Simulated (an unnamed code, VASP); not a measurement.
**Pb in VASP and in the unnamed code**

Contents of INCAR:

```
ALGO = Normal
DIPOL = 0.5 0.5 0.293
EDIFF = 1E-6
ENCUT = 400
GGA = PE
GGA_COMPAT = F
IDIPOL = 3
ISIF = 2
ISMEAR = 0
LASPH = T
LCHARG = F
LDIPOL = T
LREAL = F
LWAVE = F
NBANDS = 66
NELM = 120
NELMDL = -8
PREC = Accurate
SIGMA = 0.1
```

File KPOINTS:

```
k-points
0
Gamma
  6 6 1
```

File POSCAR:

```
Pb
1.0
    7.1295023335      0.0000000000      0.0000000000
   -3.5647511668      6.1743301372      0.0000000000
    0.0000000000      0.0000000000     18.1234889141
Pb
8
Direct
    0.3333333333      0.1666666667      0.2207080557
    0.3333333333      0.6666666667      0.2207080557
    0.8333333333      0.1666666667      0.2207080557
    0.8333333333      0.6666666667      0.2207080557
    0.1666666667      0.3333333333      0.3654643400
    0.1666666667      0.8333333333      0.3654643400
    0.6666666667      0.3333333333      0.3654643400
    0.6666666667      0.8333333333      0.3654643400
```

Input for the unnamed code:

```yaml
crystal:
  lattice:
    - [7.1295023335, 0.0, 0.0]
    - [-3.5647511668, 6.1743301372, 0.0]
    - [0.0, 0.0, 18.1234889141]
  atoms:
    - { symbol: Pb, position: [0.3333333333, 0.1666666667, 0.2207080557] }
    - { symbol: Pb, position: [0.3333333333, 0.6666666667, 0.2207080557] }
    - { symbol: Pb, position: [0.8333333333, 0.1666666667, 0.2207080557] }
    - { symbol: Pb, position: [0.8333333333, 0.6666666667, 0.2207080557] }
    - { symbol: Pb, position: [0.1666666667, 0.3333333333, 0.36546434] }
    - { symbol: Pb, position: [0.1666666667, 0.8333333333, 0.36546434] }
    - { symbol: Pb, position: [0.6666666667, 0.3333333333, 0.36546434] }
    - { symbol: Pb, position: [0.6666666667, 0.8333333333, 0.36546434] }
basis:
  ecutwfc: 420
kpoints:
  mp_grid: { grid: [6, 6, 1] }
hamiltonian:
  xc: pbe
scf:
  occupations: { method: gaussian, width: 0.1 }
output:
  forces: true
  eigenvalues: true
  write_density: true
  write_potential: true
  elf: true
  volumetric_format: npy
efield:
  axis: 3
  dipole_correction: true
  ramp_width: 0.04
```

Alike in both runs: task single point; functional PBE; k mesh 6 × 6 × 1; occupations gaussian, width 0.1 eV; no spin polarisation.

|  | VASP | unnamed code |
| --- | --- | --- |
| version | VASP 6.6.1 | unnamed code |
| potentials or method | VASP PAW PBE potentials, release 64 (Pb_d) | scalar-relativistic, plane waves, PAW |
| plane-wave cutoff (eV) | 400 | 420 |
| valence electrons in the cell | 112 | 112 |

VASP gave:

| Item | Value |
| --- | --- |
| gap on the k mesh at the Fermi level (eV) | none |
| rms of the force components (eV/Å) | 0.035 |

Problem. Which values does the unnamed code return?

Solution. gap on the k mesh at the Fermi level (eV): none; rms of the force components (eV/Å): 0.033.

Atom by atom the forces differ by 0.002 eV/Å (rms over components). A gap of «none» marks a metal or a gap that the smearing closes. With one functional, cell and mesh, what is left measures potentials, basis and numerics. The unnamed code's warnings: xc potential rough in thin density.

Spin-orbit coupling is off throughout.

Cost of the runs:

- unnamed code: 6.2 s of wall time on 4 threads of an Intel Xeon 6975P-C (Granite Rapids), started by `dft run input.yaml --threads 4 --pin off --max-ram 12288MiB --backend cpu --events-out ev --progress --plain --runs-dir out`.

Each time is that of a single run on a host shared with other jobs, which can slow it. A time includes anything else that the run computed. The unnamed code was a development build.
